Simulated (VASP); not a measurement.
# BaTiO3 (P4/mmm) in VASP: further runs

Runs on BaTiO3. Level: r2SCAN. Tasks: single point.

Program: VASP 6.6.1. These are calculated values, not measurements. Logs are shortened: lines on timing, memory, paths and dates and some standing lists are left out, and cuts for length are marked.

**1. The cell of the first run**

Symmetry: P4/mmm, No. 123, tetragonal system. Conventional cell: a = 4.154 Å, b = 4.154 Å, c = 3.834 Å, α = 90.00°, β = 90.00°, γ = 90.00°. Ba (site symmetry 4/mmm) has 12 O at 2.83 to 2.94 Å and 8 Ti at 3.51 Å and 2 Ba at 3.83 Å within 3.9 Å. Ti (site symmetry 4/mmm) has 6 O at 1.92 to 2.08 Å within 2.5 Å. O (site symmetry 4/mmm) has 2 Ti at 1.92 Å within 2.5 Å. Within 2.7 Å of O (site symmetry mmm) lie 2 Ti at 2.08 Å.

**2. Single point, r2SCAN (strain +0.040 along x and y, -0.040 along z)**

Input file POSCAR:

```
BaTiO3
1.0
    4.1537284052      0.0000000000      0.0000000000
    0.0000000000      4.1537284052      0.0000000000
    0.0000000000      0.0000000000      3.8343396848
Ba Ti O
1 1 3
Direct
    0.0000000000      0.0000000000      0.0000000000
    0.5000000000      0.5000000000      0.5000000000
    0.5000000000      0.5000000000      0.0000000000
    0.5000000000      0.0000000000      0.5000000000
    0.0000000000      0.5000000000      0.5000000000
```

Input file INCAR.step1:

```
PREC = Accurate
ENCUT = 520
ISMEAR = 0
SIGMA = 0.05
LREAL = F
LASPH = T
NELM = 100
NBANDS = 28
GGA = PE
ALGO = Normal
EDIFF = 1E-4
LWAVE = T
LCHARG = F
```

Input file INCAR.step2:

```
PREC = Accurate
ENCUT = 520
EDIFF = 1E-7
ISMEAR = 0
SIGMA = 0.05
LREAL = F
LASPH = T
NELM = 100
ALGO = Normal
ISIF = 2
LWAVE = F
LCHARG = F
METAGGA = R2SCAN
LMIXTAU = T
NBANDS = 28
ISTART = 1
```

Input file KPOINTS:

```
regular mesh
0
Gamma
  8 8 8
```

Potentials or basis: VASP PAW PBE potentials, release 64 (Ba_sv, Ti_sv, O).

Started as:

```
> cat potpaw_PBE.64/Ba_sv/POTCAR potpaw_PBE.64/Ti_sv/POTCAR potpaw_PBE.64/O/POTCAR > POTCAR
> cp INCAR.step1 INCAR
> mpirun -np 1 vasp_std > vasp.out
> cp INCAR.step2 INCAR
> mpirun -np 1 vasp_std > vasp.out
```

OUTCAR:

```text
PREC = Accurate
   ENCUT = 520
   EDIFF = 1E-7
   ISMEAR = 0
   LREAL = F
   LASPH = T
   NELM = 100
   ISIF = 2
   METAGGA = R2SCAN
   ISTART = 1

 ion  position               nearest neighbor table
   1  0.000  0.000  0.000-   4 2.83   5 2.83   4 2.83   5 2.83   5 2.83   5 2.83   4 2.83   4 2.83
                             3 2.94   3 2.94   3 2.94   3 2.94   2 3.51   2 3.51   2 3.51   2 3.51
   2  0.500  0.500  0.500-   3 1.92   3 1.92   5 2.08   4 2.08   4 2.08   5 2.08   1 3.51   1 3.51
                             1 3.51   1 3.51   1 3.51   1 3.51   1 3.51   1 3.51
   3  0.500  0.500  0.000-   2 1.92   2 1.92   1 2.94   1 2.94   1 2.94   1 2.94
   4  0.500  0.000  0.500-   2 2.08   2 2.08   1 2.83   1 2.83   1 2.83   1 2.83
   5  0.000  0.500  0.500-   2 2.08   2 2.08   1 2.83   1 2.83   1 2.83   1 2.83

  LATTYP: Found a simple tetragonal cell.
 ALAT       =     4.1537284052
 C/A-ratio  =     0.9231079432

  Lattice vectors:

 A1 = (   4.1537284052,   0.0000000000,   0.0000000000)
 A2 = (   0.0000000000,   4.1537284052,   0.0000000000)
 A3 = (   0.0000000000,   0.0000000000,   3.8343396848)

Analysis of symmetry for initial positions (statically):
=====================================================================
 Subroutine PRICEL returns:
 Original cell was already a primitive cell.

 Routine SETGRP: Setting up the symmetry group for a
 simple tetragonal supercell.

 Subroutine GETGRP returns: Found 16 space group operations
 (whereof 16 operations were pure point group operations)
 out of a pool of 16 trial point group operations.

The static configuration has the point symmetry D_4h.

Analysis of symmetry for dynamics (positions and initial velocities):
=====================================================================
 Subroutine PRICEL returns:
 Original cell was already a primitive cell.

 Routine SETGRP: Setting up the symmetry group for a
 simple tetragonal supercell.

 Subroutine GETGRP returns: Found 16 space group operations
 (whereof 16 operations were pure point group operations)
 out of a pool of 16 trial point group operations.

The dynamic configuration has the point symmetry D_4h.

 Subroutine INISYM returns: Found 16 space group operations
 (whereof 16 operations are pure point group operations),
 and found     1 'primitive' translations

----------------------------------------------------------------------------------------

                                     Primitive cell

  volume of cell :      66.1556

  direct lattice vectors                    reciprocal lattice vectors
     4.153728405  0.000000000  0.000000000     0.240747565  0.000000000  0.000000000
     0.000000000  4.153728405  0.000000000     0.000000000  0.240747565  0.000000000
     0.000000000  0.000000000  3.834339685     0.000000000  0.000000000  0.260801098

  length of vectors
     4.153728405  4.153728405  3.834339685     0.240747565  0.240747565  0.260801098

  position of ions in fractional coordinates (direct lattice)
     0.000000000  0.000000000  0.000000000
     0.500000000  0.500000000  0.500000000
     0.500000000  0.500000000  0.000000000
     0.500000000  0.000000000  0.500000000
     0.000000000  0.500000000  0.500000000

  ion indices of the primitive-cell ions
   primitive index   ion index
                 1           1
                 2           2
                 3           3
                 4           4
                 5           5

----------------------------------------------------------------------------------------

 KPOINTS: regular mesh

Automatic generation of k-mesh.
 Grid dimensions read from file:
 generate k-points for:    8    8    8

 Generating k-lattice:

  Cartesian coordinates                     Fractional coordinates (reciprocal lattice)
     0.030093446  0.000000000  0.000000000     0.125000000  0.000000000  0.000000000
     0.000000000  0.030093446  0.000000000     0.000000000  0.125000000  0.000000000
     0.000000000  0.000000000  0.032600137     0.000000000  0.000000000  0.125000000

  Length of vectors
     0.030093446  0.030093446  0.032600137

  Shift w.r.t. Gamma in fractional coordinates (k-lattice)
     0.000000000  0.000000000  0.000000000

 Subroutine IBZKPT returns following result:
 ===========================================

 Found     75 irreducible k-points:

 Following reciprocal coordinates:
            Coordinates               Weight
  0.000000  0.000000  0.000000      1.000000
  0.125000  0.000000  0.000000      4.000000
  0.250000  0.000000  0.000000      4.000000
  0.375000  0.000000  0.000000      4.000000
  0.500000  0.000000  0.000000      2.000000
  0.125000  0.125000  0.000000      4.000000
[... 16 lines left out ...]
  0.375000  0.125000  0.125000     16.000000
  0.500000  0.125000  0.125000      8.000000
 [... further k-points ...]
   k-points           NKPTS =     75   k-points in BZ     NKDIM =     75   number of bands    NBANDS=     28
   number of dos      NEDOS =    301   number of ions     NIONS =      5
   total plane-waves  NPLWV =  30720
   dimension x,y,z NGX =    32 NGY =   32 NGZ =   30
   dimension x,y,z NGXF=    64 NGYF=   64 NGZF=   60
   ions per type =               1   1   3
   NGX,Y,Z   is equivalent  to a cutoff of  12.81, 12.81, 13.01 a.u.
   NGXF,Y,Z  is equivalent  to a cutoff of  25.61, 25.61, 26.01 a.u.
 SYSTEM =  unknown system
   PREC   = accura    normal or accurate (medium, high low for compatibility)
   ISTART =      1    job   : 0-new  1-cont  2-samecut
   ICHARG =      0    charge: 1-file 2-atom 10-const
   ISPIN  =      1    spin polarized calculation?
   LNONCOLLINEAR =      F non collinear calculations
   LSORBIT =      F    spin-orbit coupling
   LASPH  =      T    aspherical Exc in radial PAW
   ENCUT  =  520.0 eV  38.22 Ry    6.18 a.u.   7.72  7.72  7.13*2*pi/ulx,y,z
   NELM   =    100;   NELMIN=  2; NELMDL=  0     # of ELM steps
   EDIFF  = 0.1E-06   stopping-criterion for ELM
   LREAL  =      F    real-space projection
   EDIFFG = 0.1E-05   stopping-criterion for IOM
   NSW    =      0    number of steps for IOM
   IBRION =     -1    ionic relax: 0-MD 1-quasi-New 2-CG
   NFREE  =      0    steps in history (QN), initial steepest desc. (CG)
   ISIF   =      2    stress and relaxation
   ISYM   =      2    0-nonsym 1-usesym 2-fastsym
   POTIM  = 0.5000    time-step for ionic-motion
   TEBEG  =    0.0;   TEEND  =   0.0 temperature during run
   PSTRESS=    0.0 pullay stress
   NELECT =      40.0000    total number of electrons
   NUPDOWN=      -1.0000    fix difference up-down
   EMIN   =  10.00;   EMAX   =-10.00  energy-range for DOS
   EFERMI =   0.00;   METHOD = LEGACY
   ISMEAR =     0;   SIGMA  =   0.05  broadening in eV -4-tet -1-fermi 0-gaus
   EFERMI_NEDOS =   21; number of points for ismear=-14 and -15
   IALGO  =     38    algorithm
   IMIX   =      4    mixing-type and parameters
     AMIX     =   0.40;   BMIX     =  1.00
     AMIX_MAG =   1.60;   BMIX_MAG =  1.00
  volume/ion in A,a.u.               =      13.23        89.29
  Fermi-wavevector in a.u.,A,eV,Ry     =   1.384329  2.616002 26.073743  1.916366
  Thomas-Fermi vector in A             =   2.508843
   LORBIT       =      0    0 simple, 1 ext, 2 COOP (PROOUT), +10 PAW based schemes
   METAGGA = R2SCAN    functional components
   LHFCALC =     F    Hartree Fock is set to
   AEXX    =    0.0000 exact exchange contribution
   IVDW    =     0    specifies the selected vdW correction
   LEPSILON=     F    determine dielectric tensor
   LRPA    =     F    only Hartree local field effects (RPA)
 non-spin polarized calculation
 Gauss-broadening in eV      SIGMA  =   0.05
  energy-cutoff  :      520.00
  volume of cell :       66.16
 maximum number of plane-waves:      1804
 NGX is ok and might be reduce to    32

 number of electron      40.0000017 magnetization

 Free energy of the ion-electron system (eV)
  ---------------------------------------------------
  ext. energy  EPLUGINS =         0.00000000
  ---------------------------------------------------
  free energy    TOTEN  =       -74.04488679 eV

  energy without entropy =      -74.04488679  energy(sigma->0) =      -74.04488679

 E-fermi :   3.7581     XC(G=0): -11.7388

 val. band max:        3.3673102289   @ k =   0.5000   0.5000   0.5000
 cond. band min:       5.2682485233   @ k =   0.0000   0.0000   0.0000
 fundamental gap:      1.9009382944
 Fermi energy:         3.7581201220

 k-point     1 :       0.0000    0.0000    0.0000
  band No.  band energies     occupation
      1     -55.7101      2.00000
      2     -30.8932      2.00000
      3     -30.8415      2.00000
      4     -30.8415      2.00000
      5     -22.2619      2.00000
      6     -14.7488      2.00000
[... 20 lines left out ...]
     27       9.2914      0.00000
     28      11.3088      0.00000

 k-point     2 :       0.1250    0.0000    0.0000
  band No.  band energies     occupation
      1     -55.7100      2.00000
      2     -30.8930      2.00000
      3     -30.8467      2.00000
      4     -30.8414      2.00000
      5     -22.2488      2.00000
      6     -14.7671      2.00000
[... 20 lines left out ...]
     27       9.5563      0.00000
     28      11.6380      0.00000

 k-point     3 :       0.2500    0.0000    0.0000
  band No.  band energies     occupation
      1     -55.7098      2.00000
      2     -30.8926      2.00000
      3     -30.8591      2.00000
      4     -30.8410      2.00000
      5     -22.2167      2.00000
      6     -14.8218      2.00000
[... 20 lines left out ...]
     27      10.2255      0.00000
     28      12.3762      0.00000

 k-point     4 :       0.3750    0.0000    0.0000
  band No.  band energies     occupation
      1     -55.7095      2.00000
      2     -30.8922      2.00000
      3     -30.8714      2.00000
      4     -30.8405      2.00000
      5     -22.1842      2.00000
      6     -14.8890      2.00000
[... 578 lines left out ...]
     27      10.6860      0.00000
     28      12.1321      0.00000

 k-point    23 :       0.3750    0.1250    0.1250
  band No.  band energies     occupation
      1     -55.7091      2.00000
      2     -30.9062      2.00000
      3     -30.8705      2.00000
      4     -30.8451      2.00000
      5     -22.1576      2.00000
      6     -14.7502      2.00000
[... 20 lines left out ...]
     27      11.4058      0.00000
     28      12.4811      0.00000

 k-point    24 :       0.5000    0.1250    0.1250
  band No.  band energies     occupation
      1     -55.7091      2.00000
      2     -30.9060      2.00000
      3     -30.8755      2.00000
      4     -30.8449      2.00000
      5     -22.1455      2.00000
      6     -14.7717      2.00000
[... 20 lines left out ...]
     27      11.7263      0.00000
     28      12.5846      0.00000

 [... further k-points ...]
[... 5 lines left out ...]
  --------------------------------------------------------------------------------------
  -------------------------------------------------------------------------------------
  Total       -3.4520395     -3.4520395      3.1637842      0.0000000      0.0000000      0.0000000
  in kB      -83.6025575    -83.6025575     76.6215013      0.0000000      0.0000000      0.0000000
  external PRESSURE =     -30.1945379 kB  Pullay stress =       0.0000000 kB

 VOLUME and BASIS-vectors are now :
 -----------------------------------------------------------------------------
  energy-cutoff  :      520.00
  volume of cell :       66.16
      direct lattice vectors                 reciprocal lattice vectors
     4.153728405  0.000000000  0.000000000     0.240747565  0.000000000  0.000000000
     0.000000000  4.153728405  0.000000000     0.000000000  0.240747565  0.000000000
     0.000000000  0.000000000  3.834339685     0.000000000  0.000000000  0.260801098

 POSITION                                       TOTAL-FORCE (eV/Angst)
 -----------------------------------------------------------------------------------
      0.00000      0.00000      0.00000         0.000000      0.000000      0.000000
      2.07686      2.07686      1.91717         0.000000      0.000000      0.000000
      2.07686      2.07686      0.00000         0.000000      0.000000      0.000000
      2.07686      0.00000      1.91717         0.000000      0.000000      0.000000
      0.00000      2.07686      1.91717         0.000000      0.000000      0.000000
 -----------------------------------------------------------------------------------
    total drift:                                0.000000     -0.000000     -0.000000

  FREE ENERGIE OF THE ION-ELECTRON SYSTEM (eV)
  ---------------------------------------------------
  free  energy   TOTEN  =       -74.0448867926 eV

  energy  without entropy=      -74.0448867926  energy(sigma->0) =      -74.04488679
```

Run time: 11 min. Hardware: 1 thread of Intel Xeon 8259CL, shared host; peak memory 0.28 GiB.

What came out:

| Property | Result |
| --- | --- |
| Free energy | -74.0449 eV |
| Pressure | -3.0 GPa |
| Band gap on the k mesh | 1.90 eV (least direct gap 2.10 eV) |

Stress tensor (GPa, compression positive):
```
-8.36  0.00  0.00
 0.00 -8.36  0.00
 0.00  0.00  7.66
```

Caveat: the cell differs from its parent crystal (strain +0.040 along x and y, -0.040 along z); the stress differs along the axes, from -8 to 8 GPa; the PAW data sets were made with another functional, which shifts forces and pressure a little; spin-orbit coupling is left out, which moves the levels of the heavy elements. A k mesh can miss the band edges.

**3. Single point, r2SCAN (strain +0.080 along x and y, -0.080 along z)**

Edit POSCAR of step 2 so:

```diff
@@ -2,5 +2,5 @@
 1.0
-    4.1537284052      0.0000000000      0.0000000000
-    0.0000000000      4.1537284052      0.0000000000
-    0.0000000000      0.0000000000      3.8343396848
+    4.3134871900      0.0000000000      0.0000000000
+    0.0000000000      4.3134871900      0.0000000000
+    0.0000000000      0.0000000000      3.6745755312
 Ba Ti O
```

Input file INCAR.step1:

```
PREC = Accurate
ENCUT = 520
ISMEAR = 0
SIGMA = 0.05
LREAL = False
LASPH = True
NELM = 100
NBANDS = 28
GGA = PE
ALGO = Normal
EDIFF = 1E-4
LWAVE = True
LCHARG = False
```

Input file INCAR.step2:

```
PREC = Accurate
ENCUT = 520
EDIFF = 1E-6
ISMEAR = 0
SIGMA = 0.05
LREAL = False
LASPH = True
NELM = 100
ALGO = Normal
ISIF = 2
LWAVE = False
LCHARG = False
METAGGA = R2SCAN
LMIXTAU = True
NBANDS = 28
ISTART = 1
```

Input file KPOINTS:

```
Automatic mesh
0
Gamma
  8 8 8
```

Potentials or basis: VASP PAW PBE potentials, release 64 (Ba_sv, Ti_sv, O).

Started as:

```
> cat potpaw_PBE.64/Ba_sv/POTCAR potpaw_PBE.64/Ti_sv/POTCAR potpaw_PBE.64/O/POTCAR > POTCAR
> cp INCAR.step1 INCAR
> mpirun -np 1 vasp_std > vasp.out
> cp INCAR.step2 INCAR
> mpirun -np 1 vasp_std > vasp.out
```

Run time: 9.5 min. Hardware: 1 thread of Intel Xeon 8259CL, shared host; peak memory 0.28 GiB.

The run converged. Its results:

| Quantity | Value |
| --- | --- |
| Free energy | -73.4442 eV |
| Pressure | -3.8 GPa |
| Band gap on the k mesh | 1.73 eV (least direct gap 1.90 eV) |

Stress tensor (GPa, compression positive):
```
-14.99   0.00   0.00
  0.00 -14.99   0.00
  0.00   0.00  18.61
```

Levels at points of the mesh, in eV from the valence-band top:
| k point | band 17 | band 18 | band 19 | band 20 | band 21 | band 22 | band 23 | band 24 |
| --- | --- | --- | --- | --- | --- | --- | --- | --- |
| (0.00, 0.00, 0.00) | -0.68 | -0.30 | -0.30 | -0.17 | 1.73 | 2.00 | 2.00 | 3.21 |
| (0.50, 0.00, 0.00) | -1.28 | -1.21 | -0.75 | -0.74 | 2.08 | 3.03 | 3.09 | 3.66 |
| (0.50, 0.50, 0.00) | -1.92 | -1.79 | -1.79 | -0.47 | 3.09 | 3.09 | 3.37 | 5.47 |
| (0.00, 0.00, 0.50) | -1.84 | -1.73 | -0.87 | -0.87 | 1.99 | 3.23 | 4.46 | 4.46 |
| (0.50, 0.00, 0.50) | -1.74 | -0.68 | -0.68 | -0.36 | 3.07 | 4.01 | 4.46 | 4.53 |
| (0.50, 0.50, 0.50) | -1.67 | -0.27 | 0.00 | 0.00 | 3.63 | 4.65 | 4.65 | 6.26 |

Caveat: the cell differs from its parent crystal (strain +0.080 along x and y, -0.080 along z); the stress differs along the axes, from -15 to 19 GPa; the PAW data sets were made with another functional, which shifts forces and pressure a little; spin-orbit coupling is left out, which moves the levels of the heavy elements. A k mesh can miss the band edges.
